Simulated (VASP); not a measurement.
# Li8LaNb7O23 (a cell with a defect) in VASP: electric field gradients with PBE

Aim: the electric field gradients of Li8LaNb7O23 (a cell with a defect) with PBE.

All numbers are computed with VASP 6.6.1; they aren't measurements. Logs are shortened: lines on timing, memory, paths and dates and some standing lists are left out, and cuts for length are marked.

### Step 1. The cell of the first run

The cell holds a defect, 39 atoms: a = 5.550 Å, b = 11.101 Å, c = 11.101 Å, α = 55.75°, β = 55.75°, γ = 55.75°.

### Step 2. Electric field gradients, PBE, collinear spin

Input file INCAR:

```
SYSTEM = Li8LaNb7O23
ALGO     = Normal         ! electronic algorithm
EDIFF    = 1E-8           ! SCF threshold, eV
ENCUT    = 650            ! plane-wave cutoff, eV
GGA      = PE             ! functional
GGA_COMPAT= .FALSE.      
ISIF     = 2              ! what is computed and relaxed
ISMEAR   = 0              ! smearing method
ISPIN    = 2              ! spin polarisation
ISYM     = -1           
LASPH    = .TRUE.         ! aspherical terms in the spheres
LCHARG   = .FALSE.        ! write CHGCAR
LEFG     = .TRUE.       
LMAXMIX  = 6              ! l up to which the mixer works
LORBIT   = 11             ! projections on sites
LREAL    = Auto         
LWAVE    = .FALSE.        ! write WAVECAR
MAGMOM   = 0 0 0 0 0 0 0 0 -0.01 0 0 0 0 0 -0.01 0.02 0 0 0 0.01 0 0 0.01 0.14 0.02 0.51 0 0 0 0 0 0 0.02 0.01 0.01 0 0.21 0.02 0 ! initial moments
NBANDS   = 161            ! bands
NELECT   = 263.0        
NELM     = 200            ! most SCF steps
NUPDOWN  = 1.0            ! fixed moment
PREC     = Accurate       ! precision mode
SIGMA    = 0.01           ! smearing width, eV
```

Input file KPOINTS:

```
explicit points
1
Reciprocal
  0.25000000   0.25000000   0.25000000 1
```

Input file POSCAR:

```
Li8LaNb7O23
1.0
    2.5949501352      1.4981951591      4.6722232478
   -5.1899002704      2.9963903182      9.3444464955
    0.0000000000     -5.9927806363      9.3444464955
Li Nb O La
8 7 23 1
Direct
    0.7160138260      0.3550705845      0.3629416612
    0.1832834627      0.1243652309      0.1346593661
    0.6855169205      0.3630512115      0.8817931906
    0.2453889409      0.1047923219      0.6072019327
    0.7152693062      0.8499233483      0.3773531168
    0.2162331176      0.6070376711      0.1130490230
    0.7871328470      0.8192732956      0.8493517733
    0.1984428320      0.6252869883      0.6006634903
    0.9668859858      0.5010156439      0.4978096737
    0.5010719086      0.2463477046      0.2524127187
    0.9920936398      0.4972466433      1.0101107518
    0.9997653239      1.0071546554      0.5003193055
    0.4912430305      0.7461844857      0.2529751982
    0.9784176960      0.9890742093      1.0179156963
    0.5013193978      0.7452450361      0.7604598382
    0.2718649597      0.3207690610      0.4473017044
    0.6383240704      0.4416423077      0.1420788700
    0.8726523968      0.1420546431      0.3261589354
    0.4195907153      0.0605776950      0.3799528917
    0.8051865525      0.1915396356      0.0698307696
    0.1382580556      0.3869735016      0.2011786989
    0.2940477443      0.3169295958      0.9611859730
    0.6057247940      0.4590754811      0.6146631733
    1.0644750288      0.1374184875      0.8119789168
    0.8386625209      0.1859581128      0.5502967320
    0.0329476699      0.4204913454      0.6963321504
    0.2917755914      0.8318866405      0.4231095541
    0.6071941980      0.9767766562      0.0779712939
    0.8740872866      0.6573541894      0.3083308419
    0.3755308221      0.5755514280      0.3815072748
    0.7761402630      0.6930063794      0.0695879225
    0.1211574089      0.8920073678      0.1903995991
    0.2865799320      0.8193216551      0.9471066314
    0.6589806201      0.9374142635      0.6476285915
    0.9004819160      0.6321543373      0.8223334518
    0.3828136688      0.5719787375      0.8977860372
    0.7798922526      0.6906668748      0.5748410325
    0.1537723352      0.8869294778      0.6964549463
    0.4677497218      0.2322293457      0.7662543310
```

Potentials or basis: VASP PAW PBE potentials, release 64 (Li_sv, Nb_sv, O, La).

On the command line:

```console
$ cat potpaw_PBE.64/Li_sv/POTCAR potpaw_PBE.64/Nb_sv/POTCAR potpaw_PBE.64/O/POTCAR potpaw_PBE.64/La/POTCAR > POTCAR
$ mpirun -np 1 vasp_std > vasp.out
```

OUTCAR:

```text
SYSTEM = Li8LaNb7O23
   EDIFF = 1E-8
   ENCUT = 650
   GGA = PE
   ISIF = 2
   ISMEAR = 0
   ISPIN = 2
   ISYM = -1
   LASPH = .TRUE.
   LORBIT = 11
   LREAL = Auto
   NELECT = 263.0
   NELM = 200
   NUPDOWN = 1.0
   PREC = Accurate

 ion  position               nearest neighbor table
   1  0.716  0.355  0.363-  25 2.02  21 2.08  30 2.13  18 2.21  16 2.27  17 2.28
   2  0.183  0.124  0.135-  18 1.87  28 1.94  22 2.04  20 2.19
   3  0.686  0.363  0.882-  26 1.95  36 1.99  20 2.02  22 2.09
   4  0.245  0.105  0.607-  16 2.06  24 2.06  34 2.08  25 2.23  38 2.28
   5  0.715  0.850  0.377-  19 1.97  37 1.97  32 2.10  27 2.21  29 2.21
   6  0.216  0.607  0.113-  29 2.04  17 2.07  33 2.11  36 2.21  21 2.27
   7  0.787  0.819  0.849-  35 1.95  38 2.00  31 2.00  34 2.16  11 2.79
   8  0.198  0.625  0.601-  23 1.98  35 2.07  27 2.12  37 2.15
   9  0.967  0.501  0.498-  23 1.83  16 1.89  29 1.95  26 2.03  37 2.19  30 2.26
  10  0.501  0.246  0.252-  19 1.87  21 1.89  20 1.93  18 2.10  17 2.14  16 2.17
  11  0.992  0.497  0.010-  17 1.87  22 1.88  35 1.92  31 2.09  21 2.13  36 2.18   7 2.79
  12  1.000  0.007  0.500-  18 1.89  34 1.90  25 1.93  27 1.98  19 2.17  38 2.19
  13  0.491  0.746  0.253-  30 1.83  31 1.92  32 1.98  27 2.04  29 2.07  28 2.36
  14  0.978  0.989  0.018-  28 1.84  24 1.89  33 1.90  32 1.97  20 2.17
  15  0.501  0.745  0.760-  36 1.86  38 1.89  37 1.94  33 2.10  35 2.14  34 2.18
  16  0.272  0.321  0.447-   9 1.89   4 2.06  10 2.17   1 2.27
  17  0.638  0.442  0.142-  11 1.87   6 2.07  10 2.14   1 2.28
  18  0.873  0.142  0.326-   2 1.87  12 1.89  10 2.10   1 2.21
  19  0.420  0.061  0.380-  10 1.87   5 1.97  12 2.17
  20  0.805  0.192  0.070-  10 1.93   3 2.02  14 2.17   2 2.19
  21  0.138  0.387  0.201-  10 1.89   1 2.08  11 2.13   6 2.27
  22  0.294  0.317  0.961-  11 1.88   2 2.04   3 2.09  39 2.33
  23  0.606  0.459  0.615-   9 1.83   8 1.98  39 2.39
  24  0.064  0.137  0.812-  14 1.89   4 2.06  39 2.67
  25  0.839  0.186  0.550-  12 1.93   1 2.02  39 2.21   4 2.23
  26  0.033  0.420  0.696-   3 1.95   9 2.03  39 2.32
  27  0.292  0.832  0.423-  12 1.98  13 2.04   8 2.12   5 2.21
  28  0.607  0.977  0.078-  14 1.84   2 1.94  13 2.36
  29  0.874  0.657  0.308-   9 1.95   6 2.04  13 2.07   5 2.21
  30  0.376  0.576  0.382-  13 1.83   1 2.13   9 2.26
  31  0.776  0.693  0.070-  13 1.92   7 2.00  11 2.09
  32  0.121  0.892  0.190-  14 1.97  13 1.98   5 2.10
  33  0.287  0.819  0.947-  14 1.90  15 2.10   6 2.11
  34  0.659  0.937  0.648-  12 1.90   4 2.08   7 2.16  15 2.18
  35  0.900  0.632  0.822-  11 1.92   7 1.95   8 2.07  15 2.14
  36  0.383  0.572  0.898-  15 1.86   3 1.99  11 2.18   6 2.21
  37  0.780  0.691  0.575-  15 1.94   5 1.97   8 2.15   9 2.19
  38  0.154  0.887  0.696-  15 1.89   7 2.00  12 2.19   4 2.28
  39  0.468  0.232  0.766-  25 2.21  26 2.32  22 2.33  23 2.39  24 2.67

IMPORTANT INFORMATION: All symmetrisations will be switched off!
NOSYMM: (Re-)initialisation of all symmetry stuff for point group C_1.

----------------------------------------------------------------------------------------

                                     Primitive cell

  volume of cell :     435.9455

  direct lattice vectors                    reciprocal lattice vectors
     2.594950135  1.498195159  4.672223248     0.192681930  0.111244964  0.071343623
    -5.189900270  2.996390318  9.344446495    -0.096340965  0.055622482  0.035671811
     0.000000000 -5.992780636  9.344446495    -0.000000000 -0.111244964  0.035671811

  length of vectors
     5.550497727 11.100995454 11.100995454     0.233648626  0.116824313  0.116824313

  position of ions in fractional coordinates (direct lattice)
     0.716013826  0.355070584  0.362941661
     0.183283463  0.124365231  0.134659366
     0.685516920  0.363051212  0.881793191
     0.245388941  0.104792322  0.607201933
     0.715269306  0.849923348  0.377353117
     0.216233118  0.607037671  0.113049023
[... 31 lines left out ...]
     0.153772335  0.886929478  0.696454946
     0.467749722  0.232229346  0.766254331

  ion indices of the primitive-cell ions
   primitive index   ion index
[... 122 lines left out ...]
 fundamental gap:      0.5960990815
 Fermi energy:         3.6787890294

 spin component 1

 k-point     1 :       0.2500    0.2500    0.2500
  band No.  band energies     occupation
      1     -50.7859      1.00000
      2     -50.7398      1.00000
      3     -50.7360      1.00000
      4     -50.6695      1.00000
      5     -50.6278      1.00000
      6     -50.6050      1.00000
[... 135 lines left out ...]
    142       8.0014      0.00000
    143       8.0743      0.00000
 Fermi energy:         3.6787890294

 spin component 2

 k-point     1 :       0.2500    0.2500    0.2500
  band No.  band energies     occupation
      1     -50.7929      1.00000
      2     -50.7400      1.00000
      3     -50.7365      1.00000
      4     -50.6712      1.00000
      5     -50.6284      1.00000
      6     -50.6164      1.00000
[... 135 lines left out ...]
    142       8.0116      0.00000
    143       8.0889      0.00000
 [bands above 143 left out]

------------------------ aborting loop because EDIFF is reached ----------------------------------------

  FORCE on cell =-STRESS in cart. coord.  units (eV):
  Direction    XX          YY          ZZ          XY          YZ          ZX
  --------------------------------------------------------------------------------------
  -------------------------------------------------------------------------------------
  Total       -4.4731317     -3.2674338     -5.5386453      0.4643744      1.0163754     -0.7141402
  in kB      -16.4395540    -12.0084000    -20.3555061      1.7066585      3.7353602     -2.6245921
  external PRESSURE =     -16.2678201 kB  Pullay stress =       0.0000000 kB

 VOLUME and BASIS-vectors are now :
 -----------------------------------------------------------------------------
  energy-cutoff  :      650.00
  volume of cell :      435.95
      direct lattice vectors                 reciprocal lattice vectors
     2.594950135  1.498195159  4.672223248     0.192681930  0.111244964  0.071343623
    -5.189900270  2.996390318  9.344446495    -0.096340965  0.055622482  0.035671811
     0.000000000 -5.992780636  9.344446495    -0.000000000 -0.111244964  0.035671811

 POSITION                                       TOTAL-FORCE (eV/Angst)
 -----------------------------------------------------------------------------------
      0.01524     -0.03837     10.05480        -0.003429      0.002300     -0.001018
     -0.16983     -0.15974      3.27678         0.009605      0.018506     -0.005894
     -0.10532     -3.16951     14.83527        -0.006115     -0.007125     -0.010583
      0.09291     -2.95719      7.79970        -0.007971      0.000220     -0.002854
     -2.55493      1.35692     14.81012         0.005562      0.006462     -0.005776
     -2.58935      1.46540      7.73910         0.006153     -0.000345     -0.001686
[... 31 lines left out ...]
     -4.20404     -1.28573     15.51431         0.012288      0.017207     -0.005583
      0.00854     -3.19536     11.51571        -0.017790      0.004907      0.005646
 -----------------------------------------------------------------------------------
    total drift:                               -0.002275     -0.002220      0.001923

  FREE ENERGIE OF THE ION-ELECTRON SYSTEM (eV)
  ---------------------------------------------------
  free  energy   TOTEN  =      -311.0251944412 eV

  energy  without entropy=     -311.0251944412  energy(sigma->0) =     -311.02519444

 Electric field gradients (V/A^2)
---------------------------------------------------------------------
 ion       V_xx      V_yy      V_zz      V_xy      V_xz      V_yz
---------------------------------------------------------------------
   1      -0.349     0.107     0.242     0.167    -0.311     0.005
   2      -0.246    -0.346     0.592    -0.125    -0.062    -0.606
   3      -0.138    -0.621     0.759     0.237     0.004    -0.459
   4      -0.218     0.328    -0.110     0.519    -0.085     0.321
   5      -0.422     0.223     0.199    -0.139     0.342    -0.531
   6      -0.222    -0.070     0.292    -0.181     0.114     0.081
[... 31 lines left out ...]
  38      -9.660    -0.658    10.317     0.635     4.425    -8.650
  39      39.867    -4.819   -35.049  -150.949    78.077    87.726
---------------------------------------------------------------------

 Electric field gradients after diagonalization (V/A^2)
 (convention: |V_zz| > |V_xx| > |V_yy|)
----------------------------------------------------------------------
 ion       V_xx      V_yy      V_zz     asymmetry (V_yy - V_xx)/ V_zz
----------------------------------------------------------------------
   1       0.391     0.131    -0.521       0.498
   2      -0.687    -0.202     0.889       0.547
   3      -0.835    -0.067     0.902       0.851
   4      -0.646    -0.064     0.710       0.819
   5      -0.589    -0.246     0.835       0.411
   6       0.321     0.050    -0.372       0.730
[... 31 lines left out ...]
  38     -11.358    -4.228    15.586       0.457
  39     170.138    42.554  -212.692       0.600
----------------------------------------------------------------------

           NMR quadrupolar parameters

 Cq : quadrupolar parameter    Cq=e*Q*V_zz/h
 eta: asymmetry parameters     (V_yy - V_xx)/ V_zz
 Q  : nuclear electric quadrupole moment in mb (millibarn)
----------------------------------------------------------------------
 ion       Cq(MHz)       eta       Q (mb)
----------------------------------------------------------------------
   1      -0.001       0.498       1.000
   2       0.002       0.547       1.000
   3       0.002       0.851       1.000
   4       0.002       0.819       1.000
   5       0.002       0.411       1.000
   6      -0.001       0.730       1.000
[... 31 lines left out ...]
  38       0.038       0.457       1.000
  39      -0.514       0.600       1.000
----------------------------------------------------------------------

 total charge

# of ion       s       p       d       f       tot
--------------------------------------------------
    1        2.013   0.045   0.000   0.000   2.058
    2        2.022   0.057   0.000   0.000   2.079
    3        2.019   0.053   0.000   0.000   2.072
    4        2.013   0.044   0.000   0.000   2.058
    5        2.017   0.050   0.000   0.000   2.068
    6        2.013   0.045   0.000   0.000   2.058
[... 31 lines left out ...]
   38        1.565   3.490   0.000   0.000   5.055
   39        2.018   5.680   0.648   0.263   8.610
--------------------------------------------------
tot         69.697 129.102  15.364   0.263 214.426

 magnetization (x)

# of ion       s       p       d       f       tot
--------------------------------------------------
    1       -0.000  -0.000   0.000   0.000  -0.000
    2       -0.000  -0.000   0.000   0.000  -0.000
    3       -0.000  -0.001   0.000   0.000  -0.001
    4       -0.000  -0.000   0.000   0.000  -0.000
    5        0.001   0.001   0.000   0.000   0.002
    6        0.000   0.000   0.000   0.000   0.000
[... 31 lines left out ...]
   38        0.000   0.019   0.000   0.000   0.020
   39        0.001   0.003  -0.001   0.002   0.005
--------------------------------------------------
tot          0.015   0.866  -0.037   0.002   0.846
```

It took 10 min on 1 thread of AMD EPYC 9R45 (Zen 5), shared host; peak memory 1.3 GiB.

Results:

| Quantity | Value |
| --- | --- |
| Free energy | -311.0252 eV |
| Largest force | 0.059 eV/Å |
| Net moment | 1.00 μB per cell |
| Site moments | Li -0.00, +0.00 (each value once); Nb -0.02, -0.00, -0.01 (each value once); O +0.02, +0.00, +0.01, +0.12, +0.45, -0.00, +0.18 (each value once); La +0.01 μB |
| Largest electric field gradient by atom | Li -0.5, +0.9, +0.7, +0.8, -0.4, +1.4, +0.5 (each value once); Nb +59.6, +71.8, -53.2, -96.3, -79.5, +81.4, +24.6; O +34.9, -17.3, +23.3, -22.9, +28.6, -24.0, -14.6, -12.4, -25.9, -14.1, +139.7, -23.6, -16.0, +25.8, +10.6, -29.0, -31.1, +19.5, +16.0, +20.2, -18.0, +49.9, +15.6; La -212.7 V/Å² |
| Valence electrons inside the program's atomic spheres | Li 2.06, 2.08, 2.07 (each value once); Nb 10.45, 10.41, 10.44, 10.42, 10.57 (each value once); O 5.05, 5.07, 5.09, 5.06, 4.99, 4.95, 5.04, 5.02 (each value once); La 8.61 |

Forces in eV/Å, atoms in the order of the input:
```
Li  -0.003  0.002 -0.001
Li   0.010  0.019 -0.006
Li  -0.006 -0.007 -0.011
Li  -0.008  0.000 -0.003
Li   0.006  0.006 -0.006
Li   0.006  0.000 -0.002
Li  -0.018 -0.003  0.002
Li  -0.003 -0.005 -0.005
Nb  -0.015  0.028  0.025
Nb  -0.026 -0.002  0.050
Nb  -0.028  0.003  0.017
Nb   0.018 -0.003  0.016
Nb  -0.041 -0.002  0.042
Nb   0.014 -0.004  0.029
Nb  -0.005  0.012  0.026
O    0.008  0.006 -0.018
O    0.020  0.009 -0.005
O   -0.019 -0.022 -0.007
O   -0.017 -0.013 -0.008
O    0.012 -0.001 -0.014
O    0.013  0.004 -0.004
O    0.005  0.008 -0.015
O    0.007 -0.007 -0.009
O    0.002  0.007  0.005
O    0.007 -0.009 -0.006
O    0.016  0.015  0.008
O   -0.010  0.003 -0.016
O    0.007 -0.018 -0.013
O    0.007 -0.017 -0.005
O    0.004 -0.011 -0.011
O    0.024 -0.003 -0.016
O    0.019  0.007  0.001
O   -0.008  0.006 -0.009
O    0.005  0.007 -0.017
O    0.008 -0.015 -0.008
O   -0.010 -0.004 -0.003
O    0.006 -0.017 -0.004
O    0.012  0.017 -0.006
La  -0.018  0.005  0.006
```

Electric field gradients, principal values (V/Å²):
```
 atom    least   middle  greatest (by size)
 1 Li    0.131    0.391              -0.521
 2 Li   -0.202   -0.687               0.889
 3 Li   -0.067   -0.835               0.902
 4 Li   -0.064   -0.646               0.710
 5 Li   -0.246   -0.589               0.835
 6 Li    0.050    0.321              -0.372
 7 Li   -0.315   -1.120               1.435
 8 Li   -0.089   -0.419               0.507
 9 Nb   -9.575  -49.988              59.563
10 Nb   -4.380  -67.422              71.802
11 Nb    4.383   48.769             -53.152
12 Nb   25.450   70.824             -96.274
13 Nb    5.211   74.251             -79.461
14 Nb  -13.410  -67.996              81.407
15 Nb   -2.807  -21.819              24.626
 16 O   -9.855  -25.016              34.871
 17 O    4.900   12.415             -17.315
 18 O   -6.806  -16.501              23.307
 19 O    8.062   14.824             -22.885
 20 O   -2.075  -26.494              28.569
 21 O    3.428   20.559             -23.987
 22 O    1.988   12.573             -14.562
 23 O    3.609    8.787             -12.397
 24 O    5.196   20.732             -25.928
 25 O    0.692   13.454             -14.146
 26 O  -50.967  -88.729             139.697
 27 O    5.203   18.385             -23.588
 28 O    2.312   13.662             -15.974
 29 O   -8.932  -16.879              25.811
 30 O   -3.826   -6.774              10.600
 31 O   10.450   18.521             -28.970
 32 O    1.052   30.089             -31.141
 33 O   -2.663  -16.820              19.484
 34 O   -1.575  -14.414              15.989
 35 O   -2.549  -17.688              20.237
 36 O    3.441   14.534             -17.975
 37 O   -0.140  -49.796              49.936
 38 O   -4.228  -11.358              15.586
39 La   42.554  170.138            -212.692
```

Caveat: the cell carries a net charge on a neutralising background, which shifts energy and pressure; the cell is charged against a uniform background, so pressure and absolute levels hang on convention; without QUAD_EFG the Cq values of the log hold for a quadrupole moment of 1 mb, not for the nuclei; spin-orbit coupling is left out, which moves the levels of the heavy elements; the total moment is fixed, so each spin has its own Fermi level and the state may be an excited one.
